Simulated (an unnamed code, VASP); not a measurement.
Cu3O2 in VASP and in the unnamed code

The input INCAR:

```
  PREC = Accurate
  ENCUT = 820
  EDIFF = 1E-6
  ISMEAR = 0
  SIGMA = 0.15
  LREAL = F
  LASPH = T
  NELM = 120
  ALGO = Normal
  ISIF = 2
  LWAVE = F
  LCHARG = F
  NBANDS = 42
  GGA_COMPAT = F
```

File KPOINTS:

```
Automatic mesh
0
Gamma
  14 14 14
```

File POSCAR:

```
Cu3O2
1.0
   -1.9745500000      1.9745500000      3.6842000000
    1.9745500000     -1.9745500000      3.6842000000
    1.9745500000      1.9745500000     -3.6842000000
Cu O
3 2
Direct
    0.2500000000      0.7500000000      0.5000000000
    0.7500000000      0.2500000000      0.5000000000
    0.0000000000      0.0000000000      0.0000000000
    0.0000000000      0.5000000000      0.5000000000
    0.5000000000      0.0000000000      0.5000000000
```

Input for the unnamed code:

```yaml
crystal:
  lattice:
    - [-1.97455, 1.97455, 3.6842]
    - [1.97455, -1.97455, 3.6842]
    - [1.97455, 1.97455, -3.6842]
  atoms:
    - { symbol: Cu, position: [0.25, 0.75, 0.5] }
    - { symbol: Cu, position: [0.75, 0.25, 0.5] }
    - { symbol: Cu, position: [0.0, 0.0, 0.0] }
    - { symbol: O, position: [0.0, 0.5, 0.5] }
    - { symbol: O, position: [0.5, 0.0, 0.5] }
basis:
  ecutwfc: 520.0
kpoints:
  mp_grid: { grid: [14, 14, 14] }
hamiltonian:
  xc: lda
  pseudopotentials: { kind: paw, paw: { folder: soft_1 } }
scf:
  occupations: { method: gaussian, width: 0.15 }
output:
  forces: true
  stress: true
  eigenvalues: true
```

Alike in both runs: task single point; functional LDA; k mesh 14 × 14 × 14; occupations gaussian, width 0.15 eV; no spin polarisation.

|  | VASP | unnamed code |
| --- | --- | --- |
| version | VASP 6.6.1 | unnamed code |
| potentials or method | VASP PAW LDA potentials, release 64 (Cu_sv_GW, O) | scalar-relativistic, plane waves, PAW |
| plane-wave cutoff (eV) | 820 | 520 |
| valence electrons in the cell | 69 | 69 |

```tsv
	VASP	unnamed code	unnamed code less VASP
gap on the k mesh at the Fermi level (eV)	none	none	-
pressure (GPa)	-8.6	-8.4	+0.25
traceless stress, the component that is largest in VASP (GPa)	-6.61	-7.33	-0.715
```

The unnamed code warns that its potentials were made for another functional, while VASP's fit it. LDA's correlation is that of Perdew and Zunger in VASP and of Perdew and Wang (1992) in the unnamed code. A gap of «none» marks a metal or a gap that the smearing closes.

Time and hardware:

|  | VASP | unnamed code |
| --- | --- | --- |
| wall time | not given | 26 s |
| run on | 1 core | 4 threads |
| processor | Intel Xeon 6975P-C (Granite Rapids) | Arm Neoverse N1 |
| launch command | `mpirun -np 1 vasp_std > vasp.out` | `dft run input.yaml --threads 4 --pin off --max-ram 8192MiB --backend cpu --events-out ev --progress --plain --runs-dir out` |

Each time is that of a single run on a host shared with other jobs, which can slow it. A time includes anything else that the run computed. The unnamed code was a development build.
